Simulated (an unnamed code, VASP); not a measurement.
Ga2SbN3 in VASP and in the unnamed code

```
Ga Sb N
1.0
     5.19217   -2.88784    0.00000
     5.19217    2.88784    0.00000
     0.00000    0.00000    5.55095
Ga Sb N
4 2 6
Direct
  0.49566 0.15167 0.00239
  0.15167 0.49566 0.50239
  0.50434 0.84833 0.50239
  0.84833 0.50434 0.00239
  0.20312 0.79688 0.05687
  0.79688 0.20312 0.55687
  0.17294 0.43507 0.15505
  0.56493 0.82706 0.15505
  0.82265 0.17735 0.95505
  0.43507 0.17294 0.65505
  0.82706 0.56493 0.65505
  0.17735 0.82265 0.45505
```

Alike in both runs: task single point; functional r2SCAN; k mesh 6 × 6 × 6; occupations gaussian, width 0.02 eV; no spin polarisation.

|  | VASP | unnamed code |
| --- | --- | --- |
| version | VASP 6.6.1 | unnamed code |
| potentials or method | VASP PAW PBE potentials, release 64 (Ga_d, Sb, N) | scalar-relativistic, plane waves, PAW |
| plane-wave cutoff (eV) | 520 | 500 |
| valence electrons in the cell | 92 | 112 |

```tsv
	VASP	unnamed code	unnamed code less VASP
gap on the k mesh at the Fermi level (eV)	1.77	1.80	+0.028
least direct gap on the mesh (eV)	1.97	2.01	+0.035
pressure (GPa)	-4.3	-4.8	-0.48
traceless stress, the component that is largest in VASP (GPa)	-0.02	-0.11	-0.094
rms of the force components (eV/Å)	0.067	0.073	+0.0066
```

VASP's potentials were made for PBE, not for r2SCAN. Atom by atom the forces differ by 0.016 eV/Å (rms over components). The functional is the same, so the differences come from potentials, cutoffs and numerics. VASP's potentials hold 92 valence electrons a cell and the unnamed code's 112, so a difference there can come from the potentials and not from the codes.

Neither program's run includes spin-orbit coupling.

Cost of the runs:

- unnamed code: 79 s of wall time on 1 thread of an Intel Xeon Platinum 8375C (Ice Lake), started by `dft run input.yaml --threads 1 --pin off --max-ram 2560MiB --backend cpu --events-out ev --progress --plain --runs-dir out`.

Each run was timed once on a host shared with other jobs, which can slow it. A time includes anything else that the run computed. The unnamed code was a development build. These times show the scale of the cost.
